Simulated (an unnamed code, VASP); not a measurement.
**Ag2Cl3: VASP beside the unnamed code**

```
CELL_PARAMETERS angstrom
4.38451 0.00000 0.00000
-2.19226 3.79710 0.00000
0.00000 0.00000 6.82159
ATOMIC_POSITIONS crystal
Ag 0.33333 0.66667 0.24500
Ag 0.66667 0.33333 0.75500
Cl 0.00000 0.00000 0.00000
Cl 0.33333 0.66667 0.64500
Cl 0.66667 0.33333 0.35500
```

Alike in both runs: task relaxation of cell and atoms; functional PBE; k mesh 6 × 6 × 4; occupations gaussian, width 0.1 eV; no spin polarisation.

|  | VASP | unnamed code |
| --- | --- | --- |
| version | VASP 6.6.1 | unnamed code |
| potentials or method | VASP PAW PBE potentials, release 64 (Ag, Cl), cutoff 600 eV | scalar-relativistic, plane waves, PAW |
| valence electrons in the cell | 43 | 59 |

```csv
,VASP,unnamed code,unnamed code less VASP
"gap on the k mesh at the Fermi level, each at its own relaxed structure (eV)",none,none,-
relaxed volume (Å³/atom),24.70,25.20,+0.500
relaxed length of the cell vector where the two differ most (Å),8.985,9.172,+0.1865
```

A gap of «none» marks a metal or a gap that the smearing closes. VASP's potentials hold 43 valence electrons a cell and the unnamed code's 59, so a difference there can come from the potentials and not from the codes.

Cost of the runs:

- unnamed code: 81 s of wall time on 1 thread of an Intel Xeon 6975P-C (Granite Rapids), started by `dft run input.yaml --threads 1 --pin off --max-ram 2560MiB --backend cpu --events-out ev --progress --plain --runs-dir out`.

Each run was timed once on a host shared with other jobs, which can slow it. The unnamed code's time covers its whole relaxation, of 15 steps. The unnamed code was a development build. These times show the scale of the cost.
